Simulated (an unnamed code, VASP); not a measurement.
Mo in VASP and in the unnamed code

```
Mo
1.0
     2.71014    0.00000    0.00000
    -0.90338    2.55515    0.00000
     0.00000    0.00000   20.42560
Mo
3
Cartesian
  0.0000 0.0000 8.0816
  0.9034 1.2776 10.2128
  0.0000 0.0000 12.3440
```

Alike in both runs: task single point; functional PBEsol; k mesh 13 × 13 × 1; occupations fermi-dirac, width 0.05 eV; no spin polarisation.

|  | VASP | unnamed code |
| --- | --- | --- |
| version | VASP 6.6.1 | unnamed code |
| potentials or method | VASP PAW PBE potentials, release 64 (Mo_sv) | PAW with the unnamed code's default frozen-core files, scalar-relativistic |
| plane-wave cutoff (eV) | 520 | 420 |
| valence electrons in the cell | 42 | 42 |

The unnamed code gave:

```
rms of the force components (eV/Å) : 0.002
```

**Question.** What did VASP give for the same quantities?

**Answer.** rms of the force components (eV/Å): 0.016.

VASP's potentials were made for PBE, not for PBEsol. Atom by atom the forces differ by 0.014 eV/Å (rms over components). The unnamed code's warnings: slab cell height set, xc potential rough in thin density.

Run times:

- unnamed code: 13 s of wall time on 1 thread of an Intel Xeon 6975P-C (Granite Rapids), started by `dft run input.yaml --threads 1 --pin off --max-ram 3584MiB --backend cpu --events-out ev --progress --plain --runs-dir out`.

Each time is that of a single run on a host shared with other jobs, which can slow it. A run may also have computed things that aren't shown. The unnamed code was a development build.
